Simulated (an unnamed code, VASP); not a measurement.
# One calculation of N, two programs

```
CELL_PARAMETERS angstrom
3.62900 0.00000 0.00000
-1.81450 3.14281 0.00000
0.00000 0.00000 5.89000
ATOMIC_POSITIONS crystal
N 0.30260 0.64417 0.23302
N 0.66667 0.33333 0.75000
```

Alike in both runs: task single point; functional r2SCAN; k mesh 6 × 6 × 4; occupations gaussian, width 0.05 eV; collinear spin.

|  | VASP | unnamed code |
| --- | --- | --- |
| version | VASP 6.6.1 | unnamed code |
| potentials or method | VASP PAW PBE potentials, release 64 (N) | scalar-relativistic, plane waves, PAW |
| plane-wave cutoff (eV) | 520 | 500 |
| valence electrons in the cell | 10 | 10 |

The unnamed code gave:

```
gap on the k mesh at the Fermi level (eV)                     : 3.92
least direct gap on the mesh (eV)                             : 3.92
pressure (GPa)                                                : 0.3
rms of the force components (eV/Å)                            : 0.014
net moment per atom (μB)                                      : 3.00
size of the moment on the site where the two differ most (μB) : 2.89
```

Q: What did VASP give for the same quantities?

A: gap on the k mesh at the Fermi level (eV): 3.92; least direct gap on the mesh (eV): 3.92; pressure (GPa): 0.2; rms of the force components (eV/Å): 0.014; net moment per atom (μB): 3.00; size of the moment on the site where the two differ most (μB): 1.99.

VASP's potentials were made for PBE, not for r2SCAN. Site moments also hang on the region over which each program counts them. Atom by atom the forces differ by 0.000 eV/Å (rms over components). The unnamed code's warnings: stability check not made.

Time and hardware:

|  | VASP | unnamed code |
| --- | --- | --- |
| wall time | not given | 60 s |
| run on | 1 core | 1 thread |
| processor | AMD EPYC 9R45 (Zen 5) | Arm Neoverse N1 |
| launch command | `mpirun -np 1 vasp_std > vasp.out` | `dft run input.yaml --threads 1 --pin off --max-ram 2560MiB --backend cpu --events-out ev --progress --plain --runs-dir out` |

Each run was timed once on a host shared with other jobs, which can slow it. A time includes anything else that the run computed. The unnamed code was a development build. These times show the scale of the cost.
